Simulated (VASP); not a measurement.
A run of VASP 6.6.1 is set up as follows.

The input INCAR:

```
PREC = Accurate
ENCUT = 520
EDIFF = 1E-6
ISMEAR = 0
SIGMA = 0.1
LREAL = F
LASPH = T
NELM = 100
ALGO = Normal
ISIF = 2
LWAVE = F
LCHARG = F
GGA = PE
NBANDS = 59
```

Contents of KPOINTS:

```
regular mesh
0
Gamma
  4 4 1
```

The input POSCAR:

```
Bi2Te2O
1.0
    4.2707830088      0.0000000000     -0.0047085687
    0.0000000000      4.2786425898      0.0000000000
   -0.3109754384      0.0000000000     16.2013203526
Bi Te O
4 4 2
Direct
    0.7674589825      0.5444664204      0.6431200657
    0.2132682522      0.9345120728      0.9264373450
    0.7867317478      0.4345120728      0.0735626550
    0.2325410175      0.0444664204      0.3568799343
    0.7549303021      0.4930621646      0.8211062176
    0.2606433727      0.0413864026      0.5939491980
    0.2450696979      0.9930621646      0.1788937824
    0.7393566273      0.5413864026      0.4060508020
    0.7636669524      0.9864325036      0.9995559613
    0.2363330476      0.4864325036      0.0004440387
```

Potentials or basis: VASP PAW PBE potentials, release 64 (Bi_d, Te, O).

Command:

```console
$ cat potpaw_PBE.64/Bi_d/POTCAR potpaw_PBE.64/Te/POTCAR potpaw_PBE.64/O/POTCAR > POTCAR
$ mpirun -np 1 vasp_std > vasp.out
```

Problem. Predict the pressure.

Solution. 0.0 GPa.

Problem. Estimate the band gap on the k mesh.

Solution. 0.89 eV (least direct gap 0.92 eV).

Problem. Predict the largest force.

Solution. 0.046 eV/Å.

Forces in eV/Å, atoms in the order of the input:
```
Bi  -0.005  0.004 -0.013
Bi   0.018  0.017 -0.012
Bi  -0.018  0.017  0.012
Bi   0.005  0.004  0.013
Te   0.004  0.000  0.012
Te  -0.001 -0.007 -0.046
Te  -0.004  0.000 -0.012
Te   0.001 -0.007  0.046
O    0.001 -0.013 -0.002
O   -0.001 -0.013  0.002
```

Caveat: spin-orbit coupling is left out, which moves the levels of the heavy elements; this functional lacks dispersion, which binds layers or chains, so the pressure and a relaxed spacing across them are unreliable. A k mesh can miss the band edges.

Run time: the PBE single point behind this (10 atoms in its input) took 2.5 min of wall time on one MPI rank of Intel Xeon Platinum 8488C (Sapphire Rapids). The host was shared with other jobs, which can slow a run.
